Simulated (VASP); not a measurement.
Crystal: SnSe2.

```xyz
3
Lattice="1.9123 1.1041 6.3351 -1.9123 1.1041 6.3351 0.0000 -2.2081 6.3351" Properties=species:S:1:pos:R:3 pbc="T T T"
Sn    0.0000    0.0000    0.0000
Se    0.0000    0.0000    4.7619
Se    0.0000    0.0000   14.2434
```

Base run:

| Quantity | Value |
| --- | --- |
| Program | VASP 6.6.1 |
| Functional | PBE |
| Potentials or basis | VASP PAW PBE potentials, release 64 (Sn_d, Se) |
| Cutoff | 500 eV |
| k mesh | 6 × 6 × 6 |
| Occupations | gaussian, width 0.01 eV |
| Spin | no spin polarisation |

Its results: band gap on the k mesh 0.30 eV (least direct gap 0.54 eV); pressure 3.0 GPa; largest force 0.251 eV/Å.

Task: The run is repeated on the same cell with these changes: functional from PBE to PBEsol. What comes out?

Result: Band gap on the k mesh 0.22 eV (least direct gap 0.46 eV); pressure 0.2 GPa; largest force 0.065 eV/Å.

PBEsol binds more tightly than PBE, so the same cell stands under less pressure.

Caveats: semilocal functionals underestimate gaps, and a narrow one can read as zero; spin-orbit coupling is left out, which moves the levels of the heavy elements; the PAW data sets were made with another functional, which shifts forces and pressure a little (at least some runs).

A k mesh can miss the band edges.

Wall time of the runs with 3 atoms in the input: PBE single point, 96 s on one MPI rank of Intel Xeon 8481C; PBEsol single point, 1.8 min on one MPI rank of Intel Xeon (Emerald Rapids). Launch command: `mpirun -np 1 vasp_std > vasp.out`. Each time covers all that its run computed. The hosts were shared with other jobs, which can slow a run.
